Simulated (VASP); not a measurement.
**C: single point with PBE**

The system is C.

```
C
1.0
     0.00000    1.78576    1.78576
     1.78576    0.00000    1.78576
     1.78576    1.78576    0.00000
C
2
Direct
  0.00000 0.00000 0.00000
  0.25000 0.25000 0.25000
```

```yaml
Program: VASP 6.6.1
Task: single point
Functional: PBE
Potentials_or_basis: VASP PAW PBE potentials, release 64 (C)
Cutoff: 600 eV
k_mesh: 24 × 24 × 24
Occupations: gaussian, width 0.02 eV
Spin: no spin polarisation
Dipole_correction: no
Further_INCAR_settings: ALGO = Normal; EDIFF = 1e-06; NBANDS = 11
```

| Quantity | Value |
| --- | --- |
| Pressure | 0.0 GPa |
| Band gap on the k mesh | 4.12 eV (least direct gap 5.58 eV) |

Levels at points of the mesh, in eV from the valence-band top:
```
           k point  band 2  band 3  band 4  band 5  band 6  band 7
(0.00, 0.00, 0.00)    0.00    0.00    0.00    5.58    5.58    5.58
(0.50, 0.00, 0.00)  -13.33   -2.79   -2.79    8.44    8.44    8.79
(0.50, 0.50, 0.00)  -12.74   -6.27   -6.27    4.75    4.75   16.74
```

Wall time 36 s on 1 thread of Intel(R) Xeon(R) Processor (Emerald Rapids), with other jobs on the host, peak memory 0.16 GiB.

A k mesh can miss the band edges.
